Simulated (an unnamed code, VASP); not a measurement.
# Na2Hf: VASP beside the unnamed code

```
Na Hf
1.0
     0.00000    4.23329    4.23329
     4.23329    0.00000    4.23329
     4.23329    4.23329    0.00000
Na Hf
4 2
Direct
  0.12500 0.12500 0.12500
  0.62500 0.12500 0.12500
  0.12500 0.12500 0.62500
  0.12500 0.62500 0.12500
  0.50000 0.50000 0.50000
  0.75000 0.75000 0.75000
```

Alike in both runs: functional PBE; k mesh 8 × 8 × 8; occupations gaussian, width 0.1 eV; no spin polarisation.

The unnamed code relaxed the structure, and its values are those at the end. VASP's run is a single point on that final structure, the one shown.

|  | VASP | unnamed code |
| --- | --- | --- |
| version | VASP 6.6.1 | unnamed code |
| potentials or method | VASP PAW PBE potentials, release 64 (Na_pv, Hf_pv) | scalar-relativistic, plane waves, PAW |
| plane-wave cutoff (eV) | 520 | 420 |
| valence electrons in the cell | 48 | 88 |

|  | VASP | unnamed code | unnamed code less VASP |
| --- | --- | --- | --- |
| gap on the k mesh at the Fermi level (eV) | none | none | - |
| pressure (GPa) | 0.0 | 0.0 | +0.04 |

A gap of «none» marks a metal or a gap that the smearing closes. The functional is the same, so the differences come from potentials, cutoffs and numerics. VASP's potentials hold 48 valence electrons a cell and the unnamed code's 88, so a difference there can come from the potentials and not from the codes.

Spin-orbit coupling is off throughout.

How long it took:

|  | VASP | unnamed code |
| --- | --- | --- |
| wall time | not given | 42 s |
| run on | 1 core | 1 thread |
| processor | Intel Xeon Platinum 8259CL (Skylake/Cascade Lake) | Intel Xeon Platinum 8488C (Sapphire Rapids) |
| launch command | `mpirun -np 1 vasp_std > vasp.out` | `dft run input.yaml --threads 1 --pin off --max-ram 2560MiB --backend cpu --events-out ev --progress --plain --runs-dir out` |

Each run was timed once on a host shared with other jobs, which can slow it. The unnamed code's time covers its whole relaxation, of 3 steps. The unnamed code was a development build. These times show the scale of the cost.
